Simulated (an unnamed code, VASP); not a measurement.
**One calculation of Ti, two programs**

```
CELL_PARAMETERS angstrom
0.00000 2.00053 2.00053
1.86050 0.00000 2.00053
1.86050 2.00053 0.00000
ATOMIC_POSITIONS crystal
Ti 0.00000 0.00000 0.00000
```

Change from the starting cell: normal strain along x -0.0700, normal strain along y +0.0000.

Alike in both runs: task single point; functional LDA; k mesh 20 × 20 × 20; occupations gaussian, width 0.15 eV; no spin polarisation.

|  | VASP | unnamed code |
| --- | --- | --- |
| version | VASP 6.6.1 | unnamed code |
| potentials or method | VASP PAW LDA potentials, release 64 (Ti_sv), cutoff 520 eV | scalar-relativistic, plane waves, PAW |
| valence electrons in the cell | 12 | 12 |

```tsv
	VASP	unnamed code	unnamed code less VASP
gap on the k mesh at the Fermi level (eV)	none	none	-
pressure (GPa)	9.7	10.0	+0.30
traceless stress, the component that is largest in VASP (GPa)	1.44	1.42	-0.024
```

LDA's correlation is that of Perdew and Zunger in VASP and of Perdew and Wang (1992) in the unnamed code. A gap of «none» marks a metal or a gap that the smearing closes.

Time and hardware:

|  | VASP | unnamed code |
| --- | --- | --- |
| wall time | not given | 2.5 s |
| run on | 1 core | 1 thread |
| processor | AMD EPYC 9R45 (Zen 5) | AMD EPYC 9R45 (Zen 5) |
| launch command | `mpirun -np 1 vasp_std > vasp.out` | `dft run input.yaml --threads 1 --pin off --max-ram 2048MiB --backend cpu --events-out ev --progress --plain --runs-dir out` |

Each run was timed once on a host shared with other jobs, which can slow it. A time includes anything else that the run computed. The unnamed code was a development build. These times show the scale of the cost.
